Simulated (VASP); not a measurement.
Input of a VASP 6.6.1 run:

INCAR

```
  PREC = Accurate
  ENCUT = 600
  EDIFF = 1E-6
  ISMEAR = 0
  SIGMA = 0.01
  LREAL = False
  LASPH = True
  NELM = 120
  ALGO = Normal
  ISIF = 2
  LWAVE = False
  LCHARG = True
  GGA = PS
  LELF = True
  LVHAR = True
  NBANDS = 28
  GGA_COMPAT = False
```

File KPOINTS:

```
regular mesh
0
Gamma
  4 2 3
```

Contents of POSCAR:

```
SnO
1.0
    3.3550050000      0.0000000000      0.0000000000
    0.0000000000      5.6741040000      0.0000000000
    0.0000000000      0.0000000000      4.2219700000
Sn O
2 2
Direct
    0.0035361804      0.2351434653      0.5147677295
    0.4969116529      0.7655990776      0.0108534134
    0.0000339907      0.8853701755      0.7293839468
    0.4966431999      0.1091202803      0.2492778305
```

Potentials or basis: VASP PAW PBE potentials, release 64 (Sn_d, O).

Run with:

```sh
$ cat potpaw_PBE.64/Sn_d/POTCAR potpaw_PBE.64/O/POTCAR > POTCAR
$ mpirun -np 1 vasp_std > vasp.out
```

Problem. Predict the pressure.

Solution. -3.7 GPa.

Problem. Predict the band gap on the k mesh.

Solution. 1.58 eV (least direct gap 2.55 eV).

Forces in eV/Å, atoms in the order of the input:
```
Sn  -0.138 -0.526  0.047
Sn   0.049  0.508 -0.065
O   -0.053  0.311  0.287
O    0.142 -0.293 -0.268
```

Caveat: the k points lie up to 0.55 Å⁻¹ apart; the PAW data sets were made with another functional, which shifts forces and pressure a little; spin-orbit coupling is left out, which moves the levels of the heavy elements. A k mesh can miss the band edges.

The PBEsol single point behind this (4 atoms in its input) took 43 s on one MPI rank of Intel Xeon 8481C. The host was shared with other jobs, which can slow a run.
